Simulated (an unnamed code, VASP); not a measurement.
**Pt in VASP and in the unnamed code**

```
Pt
1.0
     0.09734    1.99544    1.99544
     1.99544    0.09734    1.99544
     1.99544    1.99544    0.09734
Pt
1
Direct
  0.00000 0.00000 0.00000
```

Change from the starting cell: equal engineering shear yz, xz and xy +0.0500, equal normal strain along x, y and z +0.0000.

Alike in both runs: task single point; functional LDA; k mesh 20 × 20 × 20; occupations gaussian, width 0.15 eV; no spin polarisation.

|  | VASP | unnamed code |
| --- | --- | --- |
| version | VASP 6.6.1 | unnamed code |
| potentials or method | VASP PAW LDA potentials, release 64 (Pt), cutoff 520 eV | scalar-relativistic, plane waves, PAW |
| valence electrons in the cell | 10 | 18 |

|  | VASP | unnamed code | unnamed code less VASP |
| --- | --- | --- | --- |
| gap on the k mesh at the Fermi level (eV) | none | none | - |
| pressure (GPa) | 3.3 | 2.5 | -0.79 |
| traceless stress, the component that is largest in VASP (GPa) | -4.80 | -4.64 | +0.152 |

LDA's correlation is that of Perdew and Zunger in VASP and of Perdew and Wang (1992) in the unnamed code. A gap of «none» marks a metal or a gap that the smearing closes. VASP's potentials hold 10 valence electrons a cell and the unnamed code's 18, so a difference there can come from the potentials and not from the codes.

Spin-orbit coupling is off throughout.

How long it took:

|  | VASP | unnamed code |
| --- | --- | --- |
| wall time | not given | 4.8 s |
| run on | 1 core | 1 thread |
| processor | Intel Xeon 6975P-C (Granite Rapids) | Intel Xeon 6975P-C (Granite Rapids) |
| launch command | `mpirun -np 1 vasp_std > vasp.out` | `dft run input.yaml --threads 1 --pin off --max-ram 2048MiB --backend cpu --events-out ev --progress --plain --runs-dir out` |

Each run was timed once on a host shared with other jobs, which can slow it. A run may also have computed things that aren't shown. The unnamed code was a development build.
